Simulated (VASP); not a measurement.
# MgO (Fm-3m) in VASP: notebook, part 2 of 2

VASP 6.6.1.

## (3) Vibrations by perturbation theory, PBE

INCAR reads:

```
SYSTEM = MgO
PREC = Accurate ; ENCUT = 520
EDIFF = 1E-8 ; ISMEAR = 0
SIGMA = 0.01 ; LREAL = .False.
LASPH = .True. ; NELM = 80
ALGO = Normal ; ISIF = 2
LWAVE = .False. ; LCHARG = .False.
GGA = PE ; NBANDS = 11
IBRION = 8 ; NSW = 1
LEPSILON = .True.
```

KPOINTS reads:

```
Automatic mesh
0
Gamma
  12 12 12
  0 0 0
```

POSCAR reads:

```
MgO
1.0
    0.0000000000      2.1269016781      2.1269016781
    2.1269016781      0.0000000000      2.1269016781
    2.1269016781      2.1269016781      0.0000000000
Mg O
1 1
Direct
    0.5000000000      0.5000000000      0.5000000000
    0.0000000000      0.0000000000      0.0000000000
```

Potentials or basis: VASP PAW PBE potentials, release 64 (Mg, O).

On the command line:

```sh
cat potpaw_PBE.64/Mg/POTCAR potpaw_PBE.64/O/POTCAR > POTCAR
mpirun -np 1 vasp_std > vasp.out
```

OUTCAR:

```text
SYSTEM = MgO
   PREC = Accurate
   ENCUT = 520
   EDIFF = 1E-8
   ISMEAR = 0
   LREAL = .False.
   LASPH = .True.
   NELM = 80
   ISIF = 2
   GGA = PE
   IBRION = 8
   NSW = 1
   LEPSILON = .True.

 ion  position               nearest neighbor table
   1  0.500  0.500  0.500-   2 2.13   2 2.13   2 2.13   2 2.13   2 2.13   2 2.13
   2  0.000  0.000  0.000-   1 2.13   1 2.13   1 2.13   1 2.13   1 2.13   1 2.13

[... 667 lines left out ...]
      0.000000  0.000000  0.000000     0.777144   -0.000000   -0.000000
[... 21 lines left out ...]
   6 f/i=    0.010433 THz     0.065553 2PiTHz    0.348011 cm-1     0.043148 meV
             X         Y         Z           dx          dy          dz
      2.126902  2.126902  2.126902     0.148507   -0.743994    0.168439
      0.000000  0.000000  0.000000     0.120259   -0.602479    0.136400

--------------------------------------------------------------------------------------------------------

 MACROSCOPIC STATIC DIELECTRIC TENSOR IONIC CONTRIBUTION
 ------------------------------------------------------
           7.692431    -0.000000     0.000000
          -0.000000     7.692431     0.000000
           0.000000     0.000000     7.692431
 ------------------------------------------------------

 ELASTIC MODULI CONTR FROM IONIC RELAXATION (kBar)
 Direction    XX          YY          ZZ          XY          YZ          ZX
 --------------------------------------------------------------------------------
 XX           0.0000      0.0000      0.0000      0.0000      0.0000      0.0000
 YY           0.0000      0.0000      0.0000      0.0000      0.0000      0.0000
 ZZ           0.0000      0.0000      0.0000      0.0000      0.0000      0.0000
 XY           0.0000      0.0000      0.0000      0.0000      0.0000      0.0000
 YZ           0.0000      0.0000      0.0000      0.0000      0.0000      0.0000
 ZX           0.0000      0.0000      0.0000      0.0000      0.0000      0.0000
 --------------------------------------------------------------------------------

 PIEZOELECTRIC TENSOR IONIC CONTR  for field in x, y, z        (C/m^2)
          XX          YY          ZZ          XY          YZ          ZX
  --------------------------------------------------------------------------------
  x     0.00000     0.00000     0.00000     0.00000     0.00000     0.00000
  y     0.00000     0.00000     0.00000     0.00000     0.00000     0.00000
  z     0.00000     0.00000     0.00000     0.00000     0.00000     0.00000
```

OSZICAR:

```text
N       E                     dE             d eps       ncg     rms          rms(c)
DAV:   1     0.123255008501E+02    0.12326E+02   -0.39011E+03  1592   0.650E+02
DAV:   2    -0.128914584504E+02   -0.25217E+02   -0.24437E+02  1859   0.124E+02
[... 136 lines left out ...]
RMM:   6    -0.360127216047E+00    0.56734E-05   -0.75161E-08  6275   0.202E-03    0.972E-04
RMM:   7    -0.360116995433E+00    0.10221E-04   -0.17988E-08  6036   0.117E-03    0.103E-04
RMM:   8    -0.360116788219E+00    0.20721E-06   -0.92523E-10  6180   0.793E-05    0.338E-05
RMM:   9    -0.360116914947E+00   -0.12673E-06   -0.92099E-10  6279   0.730E-05    0.379E-06
RMM:  10    -0.360116884310E+00    0.30638E-07   -0.89859E-10  5777   0.201E-05    0.142E-06
RMM:  11    -0.360116888833E+00   -0.45235E-08   -0.90162E-10  5369   0.182E-05    0.128E-07
 Linear response finished
```

stdout:

```text
POSCAR found type information on POSCAR MgO
 POSCAR found :  2 types and       2 ions
 scaLAPACK will be used
 LDA part: xc-table for (Slater+PW92), standard interpolation
 POSCAR, INCAR and KPOINTS ok, starting setup
 FFT: planning ... GRIDC
 FFT: planning ... GRID_SOFT
 FFT: planning ... GRID
 WAVECAR not read
 entering main loop
[... 23 lines left out ...]
  Direction:   3
 dielectric tensor                  component  3 :     0.041     0.239     3.170
 Linear response DOF=           2
 Linear response progress:
 first order change of Fermi-energy   0.25837E-04
 force on displaced ion       1 direction 1 :  -4.790   0.000   0.000
 Born effective charge ion    1 direction 1 :   1.981   0.000   0.000
 Linear response progress:
 first order change of Fermi-energy   0.11390E-02
 force on displaced ion       2 direction 1 :  -4.809   0.000   0.000
 Born effective charge ion    2 direction 1 :  -1.982   0.000   0.000
 Born effective charges drift removed
 Linear response finished
```

It took 5.8 min on 1 thread of Intel Xeon Platinum 8259CL at 2.50GHz (Skylake/Cascade Lake), shared host; peak memory 0.22 GiB.

What came out:

* Electronic dielectric tensor (diagonal): 3.17
* Born charges (mean of the diagonal): Mg +1.98; O -1.98 e
* Highest phonon frequency at Γ, LO-TO splitting left out: 368 cm⁻¹

Phonon frequencies in cm⁻¹ (negative: imaginary):
| q point | frequencies |
| --- | --- |
| (0.000, 0.000, 0.000) | 0 0 0 368 368 368 |

Electronic dielectric tensor:
```
3.17 0.00 0.00
0.00 3.17 0.00
0.00 0.00 3.17
```

Born effective charge tensors (e):
atom 1, Mg
```
1.98 0.00 0.00
0.00 1.98 0.00
0.00 0.00 1.98
```
atom 2, O
```
-1.98  0.00  0.00
 0.00 -1.98  0.00
 0.00  0.00 -1.98
```

## (4) Elastic constants, PBE

INCAR reads:

```
SYSTEM = MgO
  ALGO = Normal
  EDIFF = 1E-8
  ENCUT = 600
  GGA = PE
  IBRION = 6
  ISIF = 3
  ISMEAR = 0
  LASPH = .TRUE.
  LCHARG = .FALSE.
  LREAL = .FALSE.
  LWAVE = .FALSE.
  NBANDS = 11
  NELM = 80
  NFREE = 2
  NSW = 1
  POTIM = 0.015
  PREC = Accurate
  SIGMA = 0.01
```

KPOINTS reads:

```
k-points
0
G
  12 12 12
  0 0 0
```

POSCAR is that of step 3.

Potentials or basis: VASP PAW PBE potentials, release 64 (Mg, O).

On the command line:

```sh
cat potpaw_PBE.64/Mg/POTCAR potpaw_PBE.64/O/POTCAR > POTCAR
mpirun -np 1 vasp_std > vasp.out
```

OUTCAR:

```text
SYSTEM = MgO
   EDIFF = 1E-8
   ENCUT = 600
   GGA = PE
   IBRION = 6
   ISIF = 3
   ISMEAR = 0
   LASPH = .TRUE.
   LREAL = .FALSE.
   NELM = 80
   NFREE = 2
   NSW = 1
   POTIM = 0.015
   PREC = Accurate

 ion  position               nearest neighbor table
[... 786 lines left out ...]
   1 f  =   11.021254 THz    69.248578 2PiTHz  367.629447 cm-1    45.580222 meV
             X         Y         Z           dx          dy          dz
      2.126902  2.126902  2.126902     0.000000    0.629989    0.000000
      0.000000  0.000000  0.000000     0.000000   -0.776604    0.000000
[... 21 lines left out ...]
   6 f/i=    0.000975 THz     0.006129 2PiTHz    0.032539 cm-1     0.004034 meV
             X         Y         Z           dx          dy          dz
      2.126902  2.126902  2.126902     0.000000    0.000000    0.776604
      0.000000  0.000000  0.000000     0.000000    0.000000    0.629989

--------------------------------------------------------------------------------------------------------

 ELASTIC MODULI CONTR FROM IONIC RELAXATION (kBar)
 Direction    XX          YY          ZZ          XY          YZ          ZX
 --------------------------------------------------------------------------------
 XX           0.0000      0.0000      0.0000      0.0000      0.0000      0.0000
 YY           0.0000      0.0000      0.0000      0.0000      0.0000      0.0000
 ZZ           0.0000      0.0000      0.0000      0.0000      0.0000      0.0000
 XY           0.0000      0.0000      0.0000      0.0000      0.0000      0.0000
 YZ           0.0000      0.0000      0.0000      0.0000      0.0000      0.0000
 ZX           0.0000      0.0000      0.0000      0.0000      0.0000      0.0000
 --------------------------------------------------------------------------------

 TOTAL ELASTIC MODULI (kBar)
 Direction    XX          YY          ZZ          XY          YZ          ZX
 --------------------------------------------------------------------------------
 XX        2674.2670    895.7096    895.7096     -0.0000      0.0000      0.0000
 YY         895.7096   2674.2670    895.7096      0.0000      0.0000      0.0000
 ZZ         895.7096    895.7096   2674.2670     -0.0000     -0.0000     -0.0000
 XY          -0.0000      0.0000     -0.0000   1421.8986      0.0000      0.0000
 YZ           0.0000      0.0000     -0.0000      0.0000   1421.8986      0.0000
 ZX           0.0000      0.0000     -0.0000      0.0000      0.0000   1421.8986
 --------------------------------------------------------------------------------
```

OSZICAR:

```text
N       E                     dE             d eps       ncg     rms          rms(c)
DAV:   1     0.149119919756E+02    0.14912E+02   -0.41508E+03  1592   0.720E+02
DAV:   2    -0.128629806943E+02   -0.27775E+02   -0.26863E+02  1879   0.133E+02
[... 180 lines left out ...]
DAV:   3    -0.119142972858E+02    0.51913E-03   -0.14097E-03  4132   0.316E-01    0.310E-02
DAV:   4    -0.119143117992E+02   -0.14513E-04   -0.16983E-04  3931   0.103E-01    0.229E-02
DAV:   5    -0.119143105032E+02    0.12960E-05   -0.51316E-06  4048   0.198E-02    0.120E-02
DAV:   6    -0.119143104995E+02    0.37646E-08   -0.34496E-06  4048   0.171E-02    0.121E-03
DAV:   7    -0.119143105355E+02   -0.36055E-07   -0.20545E-07  4027   0.401E-03    0.100E-03
DAV:   8    -0.119143105339E+02    0.16558E-08   -0.11462E-08  2461   0.858E-04
  17 F= -.11914311E+02 E0= -.11914311E+02  d E =-.500410E-56
```

stdout:

```text
POSCAR found type information on POSCAR MgO
 POSCAR found :  2 types and       2 ions
 scaLAPACK will be used
 LDA part: xc-table for (Slater+PW92), standard interpolation
 POSCAR, INCAR and KPOINTS ok, starting setup
 FFT: planning ... GRIDC
 FFT: planning ... GRID_SOFT
 FFT: planning ... GRID
 WAVECAR not read
 entering main loop
 Found     2 degrees of freedom:
 Adding 6 more for cell shape distortion
 Finite differences POTIM= 0.01500 DOF=   8
 bond charge predicted
 Finite differences progress:
 bond charge predicted
 Finite differences progress:
 bond charge predicted
 Finite differences progress:
 bond charge predicted
 Finite differences progress:
 bond charge predicted
 Finite differences progress:
 bond charge predicted
 Finite differences progress:
 bond charge predicted
 Finite differences progress:
 bond charge predicted
 Finite differences progress:
 bond charge predicted
 Finite differences progress:
 bond charge predicted
 Finite differences progress:
 bond charge predicted
 Finite differences progress:
 bond charge predicted
 Finite differences progress:
 bond charge predicted
 Finite differences progress:
 bond charge predicted
 Finite differences progress:
 bond charge predicted
 Finite differences progress:
 bond charge predicted
 Finite differences progress:
```

It took 12 min on 1 thread of Intel Xeon Platinum 8259CL at 2.50GHz (Skylake/Cascade Lake), shared host; peak memory 0.34 GiB.

Results:

```
Elastic constants C11, C12, C44                         : 266, 89, 142 GPa
Voigt bulk modulus                                      : 148 GPa
Highest phonon frequency at Γ, LO-TO splitting left out : 368 cm⁻¹
```

Phonon frequencies in cm⁻¹ (negative: imaginary):
| q point | frequencies |
| --- | --- |
| (0.000, 0.000, 0.000) | 0 0 0 368 368 368 |

Elastic tensor in Voigt notation (GPa, in the Cartesian axes of the cell as first typed):
```
266  89  89   0   0   0
 89 266  89   0   0   0
 89  89 266   0   0   0
  0   0   0 142   0   0
  0   0   0   0 142   0
  0   0   0   0   0 142
```

Clamped-ion elastic tensor (GPa):
```
266  89  89   0   0   0
 89 266  89   0   0   0
 89  89 266   0   0   0
  0   0   0 142   0   0
  0   0   0   0 142   0
  0   0   0   0   0 142
```

Note on the elastic constants: the cell is under a tension of 0.97 GPa (a pressure of −0.97 GPa), the mean of the first three numbers on OUTCAR's first "in kB" line. VASP's IBRION = 6 tables leave the pressure out of the nine constants of the upper-left block (C11, C12, …, C33). This is a convention, and it matters only for a stressed cell: the moduli and the test of stability need the slopes of stress against strain, which include it. So 0.97 GPa was taken from those nine, and the others, such as C44, are unchanged. That makes C11 266 GPa in place of 267, and the Voigt bulk modulus 148 GPa in place of 149. The table in the OUTCAR excerpt is as VASP printed it.
